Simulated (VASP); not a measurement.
A run of VASP 6.6.1:

The input INCAR:

```
ALGO = Normal
DIPOL = 0.5 0.5 0.379
EDIFF = 1E-6
ENCUT = 400
GGA = PE
GGA_COMPAT = F
IDIPOL = 3
ISIF = 2
ISMEAR = 0
IVDW = 12
LASPH = T
LCHARG = T
LDIPOL = T
LELF = T
LREAL = F
LVACPOTAV = T
LVHAR = T
LWAVE = F
NBANDS = 20
NELM = 120
NELMDL = -8
PREC = Accurate
SIGMA = 0.04
```

Contents of KPOINTS:

```
k-points
0
Gamma
  12 12 1
```

POSCAR

```
SnS2
1.0
    3.6411310095      0.0000000000      0.0000000000
   -1.8205655048      3.1533119527      0.0000000000
    0.0000000000      0.0000000000     24.0400000000
S Sn
2 1
Direct
    0.3333333333      0.6666666667      0.3174010912
    0.6666666667      0.3333333333      0.4413509604
    0.0000000000      0.0000000000      0.3794163797
```

Potentials or basis: VASP PAW PBE potentials, release 64 (S, Sn_d).

Command:

```sh
$ cat potpaw_PBE.64/S/POTCAR potpaw_PBE.64/Sn_d/POTCAR > POTCAR
$ mpirun -np 1 vasp_std > vasp.out
```

Hardware: 1 thread of Intel Xeon 8481C (shared host).

**Question.** How long does it take, and how much memory?

**Answer.** Run time: 2.5 min on 1 thread of Intel Xeon 8481C, on a shared host, peak memory 0.32 GiB. Counts: scf iterations 24, k points 19.
